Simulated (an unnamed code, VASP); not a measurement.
## Two plane-wave programs on Rb2AlH4

```xyz
7
Lattice="5.3921 0.0000 0.0000 -2.6961 4.6697 0.0000 0.0000 0.0000 4.8819" Properties=species:S:1:pos:R:3 pbc="T T T"
Rb    0.0000    3.1131    2.4410
Rb    2.6961    1.5566    2.4410
Al    0.0000    0.0000    0.0000
H     0.0000    3.1131    0.6778
H     2.6961    1.5566    0.6778
H     2.6961    1.5566    4.2041
H     0.0000    3.1131    4.2041
```

Alike in both runs: task relaxation of cell and atoms; functional PBE; k mesh 6 × 6 × 4; occupations gaussian, width 0.1 eV; no spin polarisation.

```csv
,VASP,unnamed code
version,VASP 6.6.1,unnamed code
potentials or method,"VASP PAW PBE potentials, release 64 (Rb_sv, Al, H), cutoff 600 eV","scalar-relativistic, plane waves, PAW"
valence electrons in the cell,25,25
```

```tsv
	VASP	unnamed code	unnamed code less VASP
gap on the k mesh at the Fermi level, each at its own relaxed structure (eV)	none	none	-
relaxed volume (Å³/atom)	33.49	38.31	+4.816
relaxed length of the cell vector where the two differ most in proportion (Å)	6.658	6.976	+0.3179
```

A gap of «none» marks a metal or a gap that the smearing closes. One of these differences is far larger than is usual between the two programs; its cause wasn't traced.

Noted on VASP's run: the volume moved by over 15 %.

Time and hardware:

|  | VASP | unnamed code |
| --- | --- | --- |
| wall time | not given | 45 s |
| run on | 1 core | 1 thread |
| processor | Intel Xeon 8259CL | Arm Neoverse V2 |
| launch command | `mpirun -np 1 vasp_std > vasp.out` | `dft run input.yaml --threads 1 --pin off --max-ram 2048MiB --backend cpu --events-out ev --progress --plain --runs-dir out` |

Each run was timed once on a host shared with other jobs, which can slow it. The unnamed code's time covers its whole relaxation, of 13 steps. The unnamed code was a development build.
